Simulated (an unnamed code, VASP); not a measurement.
## Two plane-wave programs on CdTe

The input INCAR:

```
PREC = Accurate ; ENCUT = 520
EDIFF = 1E-8 ; ISMEAR = -1
SIGMA = 0.05 ; LREAL = F
LASPH = T ; NELM = 80
ALGO = Normal ; ISIF = 2
LWAVE = F ; LCHARG = F
GGA = PS ; LEFG = T
NBANDS = 26
```

KPOINTS

```
Automatic mesh
0
Gamma
  9 9 6
```

POSCAR

```
CdTe
1.0
    3.0652910000     -3.0946090000      0.0000000000
    3.0652910000      3.0946090000      0.0000000000
    0.0000000000      0.0000000000      6.0297454800
Cd Te
2 2
Direct
    0.2770300000      0.7229700000      0.7500000000
    0.7229700000      0.2770300000      0.2500000000
    0.7661370000      0.2338630000      0.7500000000
    0.2338630000      0.7661370000      0.2500000000
```

Input for the unnamed code:

```yaml
crystal:
  lattice:
    - [3.065291, -3.094609, 0.0]
    - [3.065291, 3.094609, 0.0]
    - [0.0, 0.0, 6.02974548]
  atoms:
    - { symbol: Cd, position: [0.27703, 0.72297, 0.75] }
    - { symbol: Cd, position: [0.72297, 0.27703, 0.25] }
    - { symbol: Te, position: [0.766137, 0.233863, 0.75] }
    - { symbol: Te, position: [0.233863, 0.766137, 0.25] }
kpoints:
  mp_grid: { grid: [9, 9, 6] }
scf:
  occupations: { method: fermi_dirac, width: 0.05 }
hamiltonian:
  xc: pbesol
  pseudopotentials: { kind: paw }
output:
  forces: true
  stress: true
  eigenvalues: true
  efg: { contact_densities: true }
```

Change from the starting cell: zz strain of -1 %, PAW files.

Alike in both runs: task electric field gradients; functional PBEsol; k mesh 9 × 9 × 6; occupations fermi-dirac, width 0.05 eV; no spin polarisation.

```csv
,VASP,unnamed code
version,VASP 6.6.1,unnamed code
potentials or method,"VASP PAW PBE potentials, release 64 (Cd, Te)","PAW with the unnamed code's default frozen-core files, scalar-relativistic"
plane-wave cutoff (eV),520,420
valence electrons in the cell,36,72
```

|  | VASP | unnamed code | unnamed code less VASP |
| --- | --- | --- | --- |
| pressure (GPa) | -2.6 | -2.8 | -0.19 |
| traceless stress, the component that is largest in VASP (GPa) | 0.57 | 0.55 | -0.019 |
| rms of the force components (eV/Å) | 0.021 | 0.023 | +0.0016 |
| size of Vzz on the site where it differs most (V/Å²) | 16.3 | 17.8 | +1.52 |

VASP's potentials were made for PBE, not for PBEsol. Atom by atom the forces differ by 0.003 eV/Å (rms over components). VASP's potentials hold 36 valence electrons a cell and the unnamed code's 72, so a difference there can come from the potentials and not from the codes.

Spin-orbit coupling is off throughout.

Cost of the runs:

- unnamed code: 29 s of wall time on 1 thread of an Arm Neoverse V1, started by `dft run input.yaml --threads 1 --pin off --max-ram 6144MiB --backend cpu --events-out ev --progress --plain --runs-dir out`.

Each time is that of a single run on a host shared with other jobs, which can slow it. A time includes anything else that the run computed. The unnamed code was a development build. These times show the scale of the cost.
